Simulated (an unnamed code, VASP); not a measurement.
Two plane-wave programs on BN

```
CELL_PARAMETERS angstrom
2.50818 0.00000 0.00000
-1.25409 2.17215 0.00000
0.00000 0.00000 28.00000
ATOMIC_POSITIONS crystal
B 0.33333 0.66667 0.50000
N 0.66667 0.33333 0.50000
```

Alike in both runs: functional PBE; dispersion D3(BJ); k mesh 12 × 12 × 1; occupations gaussian, width 0.02 eV; no spin polarisation.

The unnamed code relaxed the structure, and its values are those at the end. VASP's run is a single point on that final structure, the one shown.

```csv
,VASP,unnamed code
version,VASP 6.6.1,unnamed code
potentials or method,"VASP PAW PBE potentials, release 64 (B, N), cutoff 520 eV","scalar-relativistic, plane waves, PAW"
valence electrons in the cell,8,8
```

|  | VASP | unnamed code | unnamed code less VASP |
| --- | --- | --- | --- |
| gap on the k mesh at the Fermi level (eV) | 4.67 | 4.67 | -0.001 |
| least direct gap on the mesh (eV) | 4.67 | 4.67 | -0.001 |

Cost of the runs:

- unnamed code: 9.6 s of wall time on 1 thread of an Arm Neoverse V1, started by `dft run input.yaml --threads 1 --pin off --max-ram 3072MiB --backend cpu --events-out ev --progress --plain --runs-dir out`.

Each time is that of a single run on a shared host, so it is rough. The unnamed code's time covers its whole relaxation, of 2 steps. The unnamed code was a development build.
